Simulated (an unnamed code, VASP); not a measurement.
**One calculation of Hf4ScN, two programs**

Contents of INCAR:

```
SYSTEM = Hf4ScN
  PREC = Accurate
  ENCUT = 600
  EDIFF = 1E-6
  ISMEAR = 0
  SIGMA = 0.1
  LREAL = .False.
  LASPH = .True.
  NELM = 200
  ALGO = Normal
  ISIF = 2
  LWAVE = .False.
  LCHARG = .False.
  ISPIN = 2
  MAGMOM = 0 0 0 0 1 0
  LORBIT = 11
  LMAXMIX = 4
  GGA = PE
  NBANDS = 41
  GGA_COMPAT = .False.
```

File KPOINTS:

```
Automatic mesh
0
Gamma
  4 4 2
  0 0 0
```

POSCAR

```
Hf4ScN
1.0
    3.9891213751      0.0000000000      0.0000000000
    0.0000000000      3.9891213751      0.0000000000
    0.0000000000      0.0000000000      7.5671040342
Hf Sc N
4 1 1
Direct
    0.0000000000      0.5000000000      0.2012115746
    0.5000000000      0.0000000000      0.7987884254
    0.0000000000      0.5000000000      0.7987884254
    0.5000000000      0.0000000000      0.2012115746
    0.5000000000      0.5000000000      0.5000000000
    0.0000000000      0.0000000000      0.5000000000
```

Input for the unnamed code:

```yaml
crystal:
  lattice:
    - [3.9891213751, 0.0, 0.0]
    - [0.0, 3.9891213751, 0.0]
    - [0.0, 0.0, 7.5671040342]
  atoms:
    - { symbol: Hf, position: [0.0, 0.5, 0.2012115746] }
    - { symbol: Hf, position: [0.5, 0.0, 0.7987884254] }
    - { symbol: Hf, position: [0.0, 0.5, 0.7987884254] }
    - { symbol: Hf, position: [0.5, 0.0, 0.2012115746] }
    - { symbol: Sc, position: [0.5, 0.5, 0.5], spin: 1.0 }
    - { symbol: "N", position: [0.0, 0.0, 0.5] }
basis:
  ecutwfc: 420
kpoints:
  mp_grid: { grid: [4, 4, 2] }
hamiltonian:
  xc: pbe
scf:
  occupations: { method: gaussian, width: 0.1 }
  lower_state_search: "off"
output:
  forces: true
  stress: true
  eigenvalues: true
  populations: true
magnetization:
  spin_polarized: true
```

Alike in both runs: task single point; functional PBE; k mesh 4 × 4 × 2; occupations gaussian, width 0.1 eV; collinear spin.

|  | VASP | unnamed code |
| --- | --- | --- |
| version | VASP 6.6.1 | unnamed code |
| potentials or method | VASP PAW PBE potentials, release 64 (Hf_pv, Sc_sv, N) | scalar-relativistic, plane waves, PAW |
| plane-wave cutoff (eV) | 600 | 420 |
| valence electrons in the cell | 56 | 120 |

The unnamed code gave:

- gap on the k mesh at the Fermi level (eV): none
- pressure (GPa): 0.3
- traceless stress, the component that is largest in VASP (GPa): 0.83
- rms of the force components (eV/Å): 0.011
- net moment per atom (μB): 0.00

Estimate VASP's values.

gap on the k mesh at the Fermi level (eV): none; pressure (GPa): -0.1; traceless stress, the component that is largest in VASP (GPa): 0.93; rms of the force components (eV/Å): 0.011; net moment per atom (μB): 0.00.

Atom by atom the forces differ by 0.000 eV/Å (rms over components). A gap of «none» marks a metal or a gap that the smearing closes. VASP's potentials hold 56 valence electrons a cell and the unnamed code's 120, so a difference there can come from the potentials and not from the codes. The unnamed code's warnings: seeded moment not kept.

The k mesh is coarse, so the values compare programs but aren't converged. Neither program's run includes spin-orbit coupling.

Time and hardware:

|  | unnamed code | VASP |
| --- | --- | --- |
| wall time | 61 s | not given |
| run on | 1 thread | 1 core |
| processor | Intel Xeon at 2.5 GHz (Skylake/Cascade Lake) | Intel Xeon 8259CL |
| launch command | `dft run input.yaml --threads 1 --pin off --max-ram 2560MiB --backend cpu --events-out ev --progress --plain --runs-dir out` | `mpirun -np 1 vasp_std > vasp.out` |

Each time is that of a single run on a host shared with other jobs, which can slow it. A run may also have computed things that aren't shown. The unnamed code was a development build.
